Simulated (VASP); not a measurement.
A run of VASP 6.6.1 is set up as follows.

INCAR

```
SYSTEM = Zr
ALGO = Normal
EDIFF = 1E-6
EDIFFG = -0.005
ENCUT = 600
GGA = PE
IBRION = 2
ISIF = 3
ISMEAR = -1
LASPH = .TRUE.
LCHARG = .FALSE.
LREAL = .FALSE.
LWAVE = .FALSE.
NELM = 80
NSW = 60
PREC = Accurate
PSTRESS = 18.0
SIGMA = 0.05
```

Contents of KPOINTS:

```
k-points
0
G
  14 14 8
  0 0 0
```

The input POSCAR:

```
Zr
1.0
    3.1993371048      0.0000000000      0.0000000000
   -1.5996685524      2.7707072080      0.0000000000
    0.0000000000      0.0000000000      5.1829261098
Zr
2
Direct
    0.3333333333      0.6666666667      0.2500000000
    0.6666666667      0.3333333333      0.7500000000
```

Potentials or basis: VASP PAW PBE potentials, release 64 (Zr_sv).

Launch:

```console
$ cat potpaw_PBE.64/Zr_sv/POTCAR > POTCAR
$ mpirun -np 1 vasp_std > vasp.out
```

Question: Predict the relaxed volume.

Answer: 22.97 Å³/atom.

Question: Predict the space group after relaxing (to 0.1 Å).

Answer: P6_3/mmc (No. 194).

Step by step:
| step | energy change (eV) | largest force (eV/Å) | pressure (GPa) | volume (Å³) |
| --- | --- | --- | --- | --- |
| 1 | 0.0000 | 0.0000 | 1.70 | 45.94 |
| 2 | 0.0002 | 0.0000 | 1.95 | 45.85 |
| 3 | 0.0005 | 0.0000 | 2.02 | 45.82 |
| 4 | -0.0018 | 0.0000 | 1.59 | 46.02 |
| 5 | -0.0008 | 0.0000 | 1.80 | 45.93 |

Caveat: the cell is relaxed towards a set pressure, so the run minimises the enthalpy, not the energy.

Timing: the PBE cell relaxation behind this (2 atoms in its input) took 4.7 min of wall time on one MPI rank of virtual AMD Turin. The host was shared with other jobs, which can slow a run.
